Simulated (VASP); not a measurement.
A run of VASP 6.6.1 is set up as follows.

INCAR

```
PREC = Accurate
ENCUT = 520
EDIFF = 1E-6
ISMEAR = 1
SIGMA = 0.1
LREAL = F
LASPH = T
NELM = 120
ALGO = Normal
ISIF = 2
LWAVE = F
LCHARG = F
LDIPOL = T
IDIPOL = 3
DIPOL = 0.5 0.5 0.412
GGA = PS
IVDW = 12
NBANDS = 15
GGA_COMPAT = F
NELMDL = -8
```

The input KPOINTS:

```
regular mesh
0
Gamma
  12 12 1
```

File POSCAR:

```
Mg
1.0
    3.1168847833      0.0000000000      0.0000000000
   -1.5584423917      2.6993014030      0.0000000000
    0.0000000000      0.0000000000     32.6726126335
Mg
6
Direct
    0.3333333333      0.6666666667      0.2142467172
    0.6666666667      0.3333333333      0.2946126777
    0.3333333333      0.6666666667      0.3727862908
    0.6666666667      0.3333333333      0.4510140884
    0.3333333333      0.6666666667      0.5291858900
    0.6666666667      0.3333333333      0.6081026642
```

Potentials or basis: VASP PAW PBE potentials, release 64 (Mg).

Run with:

```bash
$ cat potpaw_PBE.64/Mg/POTCAR > POTCAR
$ mpirun -np 1 vasp_std > vasp.out
```

(1) What does it give for the largest force?

(2) Estimate the band gap on the k mesh.

(3) Predict the dispersion energy per atom.

Results:

(1) 0.079 eV/Å.

(2) zero (bands 6 and 7 overlap by 2.12 eV).

(3) -0.230 eV.

Caveat: the PAW data sets were made with another functional, which shifts forces and pressure a little.

Cost: the PBEsol+D3(BJ) single point behind this (6 atoms in its input) needed 3.1 min on one MPI rank of Intel Xeon 8259CL. The host was shared, so the time is rough.
